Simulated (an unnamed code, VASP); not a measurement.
**ScAl: VASP beside the unnamed code**

```
Sc Al
1.0
     3.36910    0.00000    0.00000
     0.00000    3.36910    0.00000
     0.00000    0.00000    3.36910
Sc Al
1 1
Direct
  0.50000 0.50000 0.50000
  0.00000 0.00000 0.00000
```

Alike in both runs: task single point; functional r2SCAN; k mesh 16 × 16 × 16; occupations gaussian, width 0.1 eV; no spin polarisation.

```csv
,VASP,unnamed code
version,VASP 6.6.1,unnamed code
potentials or method,"VASP PAW PBE potentials, release 64 (Sc_sv, Al)","scalar-relativistic, plane waves, PAW"
plane-wave cutoff (eV),520,500
valence electrons in the cell,14,14
```

VASP gave:

```
gap on the k mesh at the Fermi level (eV) : none
pressure (GPa)                            : 0.3
```

Q: What did the unnamed code give for the same quantities?

A: gap on the k mesh at the Fermi level (eV): none; pressure (GPa): 0.1.

VASP's potentials were made for PBE, not for r2SCAN. A gap of «none» marks a metal or a gap that the smearing closes.

How long it took:

- unnamed code: 20 s of wall time on 1 thread of an Intel Xeon at 2.5 GHz (Skylake/Cascade Lake), started by `dft run input.yaml --threads 1 --pin off --max-ram 2560MiB --backend cpu --events-out ev --progress --plain --runs-dir out`.

Each time is that of a single run on a shared host, so it is rough. A run may also have computed things that aren't shown. The unnamed code was a development build.
